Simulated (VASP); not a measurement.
The system is Al4Sn3.

```
Al Sn
1.0
     4.91529    0.00000    0.00000
     0.00000    4.91529    0.00000
     0.00000    0.00000    4.91529
Al Sn
4 3
Direct
  0.50000 0.50000 0.50000
  0.50000 0.00000 0.00000
  0.00000 0.50000 0.00000
  0.00000 0.00000 0.50000
  0.50000 0.50000 0.00000
  0.00000 0.50000 0.50000
  0.50000 0.00000 0.50000
```

The cell was generated, and may not be a known phase.

| Property | Result |
| --- | --- |
| Program | VASP 6.6.1 |
| Task | relaxation of cell and atoms |
| Functional | PBE |
| Potentials or basis | VASP PAW PBE potentials, release 64 (Al, Sn_d) |
| Cutoff | 500 eV |
| k mesh | 3 × 3 × 3 |
| Occupations | gaussian, width 0.2 eV |
| Spin | no spin polarisation |

At the start: pressure 52.6 GPa; volume 16.96 Å³/atom.

Problem. How do energy, volume and symmetry change on relaxing?

Solution. Over 5 steps the energy falls by 1085.7 meV/atom and the volume is 26.93 Å³/atom (+58.7 %); space group Pm-3m (No. 221, to 0.1 Å) before and after.

The path:
| step | energy change (eV) | largest force (eV/Å) | pressure (GPa) | volume (Å³) |
| --- | --- | --- | --- | --- |
| 1 | 0.0000 | 0.0000 | 52.58 | 118.75 |
| 2 | -6.0835 | 0.0000 | -6.00 | 242.45 |
| 3 | -7.5859 | 0.0000 | 1.08 | 184.27 |
| 4 | -7.5958 | 0.0000 | -0.53 | 190.71 |
| 5 | -7.5996 | 0.0000 | -0.02 | 188.51 |

Final structure:
```
CELL_PARAMETERS angstrom
5.73388 0.00000 0.00000
0.00000 5.73388 0.00000
0.00000 0.00000 5.73388
ATOMIC_POSITIONS crystal
Al 0.50000 0.50000 0.50000
Al 0.50000 0.00000 0.00000
Al 0.00000 0.50000 0.00000
Al 0.00000 0.00000 0.50000
Sn 0.50000 0.50000 0.00000
Sn 0.00000 0.50000 0.50000
Sn 0.50000 0.00000 0.50000
```

Caveat: the k points lie up to 0.37 Å⁻¹ apart in the final cell, too coarse for converged energies and pressures of a metal; the volume moved by over 15 % at a fixed basis, so the end points are rough.

Cost: the PBE cell relaxation behind this (7 atoms in its input) took 70 s of wall time on one MPI rank of Intel Xeon (Emerald Rapids). Command: `mpirun -np 1 vasp_std > vasp.out`. The host was shared with other jobs.
